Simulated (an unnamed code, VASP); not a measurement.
**Two plane-wave programs on WSe2**

INCAR

```
SYSTEM = WSe2
  PREC = Accurate
  ENCUT = 500
  EDIFF = 1E-6
  ISMEAR = 0
  SIGMA = 0.05
  LREAL = .False.
  LASPH = .True.
  NELM = 120
  ALGO = Normal
  ISIF = 2
  LWAVE = .False.
  LCHARG = .False.
  NBANDS = 20
  GGA_COMPAT = .False.
```

KPOINTS

```
regular mesh
0
Gamma
  9 9 2
  0 0 0
```

Contents of POSCAR:

```
WSe2
1.0
    3.3340930645      0.0000000000      0.0000000000
   -1.6670465323      2.8874092925      0.0000000000
    0.0000000000      0.0000000000     16.6603124568
W Se
1 2
Direct
    0.0000000000      0.0000000000     -0.0020626924
    0.3333333333      0.6666666667      0.1023289438
    0.3333333333      0.6666666667      0.9024728870
```

Input for the unnamed code:

```yaml
crystal:
  lattice:
    - [3.3340930645, 0.0, 0.0]
    - [-1.6670465323, 2.8874092925, 0.0]
    - [0.0, 0.0, 16.6603124568]
  atoms:
    - { symbol: W, position: [0.0, 0.0, -0.0020626924] }
    - { symbol: Se, position: [0.3333333333, 0.6666666667, 0.1023289438] }
    - { symbol: Se, position: [0.3333333333, 0.6666666667, 0.902472887] }
basis:
  ecutwfc: 420
kpoints:
  mp_grid: { grid: [9, 9, 2] }
hamiltonian:
  xc: lda
  pseudopotentials: { kind: paw, paw: { folder: soft_1 } }
scf:
  occupations: { method: gaussian, width: 0.05 }
output:
  forces: true
  stress: true
  eigenvalues: true
```

Change from the starting cell: mode 9 frozen in at -0.040 Å, equal normal strain along x and y +0.0267.

Alike in both runs: task single point; functional LDA; k mesh 9 × 9 × 2; occupations gaussian, width 0.05 eV; no spin polarisation.

|  | VASP | unnamed code |
| --- | --- | --- |
| version | VASP 6.6.1 | unnamed code |
| potentials or method | VASP PAW LDA potentials, release 64 (W_sv, Se), cutoff 500 eV | scalar-relativistic, plane waves, PAW |
| valence electrons in the cell | 26 | 46 |

|  | VASP | unnamed code | unnamed code less VASP |
| --- | --- | --- | --- |
| gap on the k mesh at the Fermi level (eV) | 1.48 | 1.47 | -0.003 |
| least direct gap on the mesh (eV) | 1.48 | 1.47 | -0.003 |
| rms of the force components (eV/Å) | 0.843 | 0.845 | +0.0013 |

LDA's correlation is that of Perdew and Zunger in VASP and of Perdew and Wang (1992) in the unnamed code. Atom by atom the forces differ by 0.044 eV/Å (rms over components). VASP's potentials hold 26 valence electrons a cell and the unnamed code's 46, so a difference there can come from the potentials and not from the codes.

Spin-orbit coupling is off throughout.

Cost of the runs:

- unnamed code: 17 s of wall time on 1 thread of an Arm Neoverse N1, started by `dft run input.yaml --threads 1 --pin off --max-ram 2048MiB --backend cpu --events-out ev --progress --plain --runs-dir out`.

Each time is that of a single run on a host shared with other jobs, which can slow it. A time includes anything else that the run computed. The unnamed code was a development build. These times show the scale of the cost.
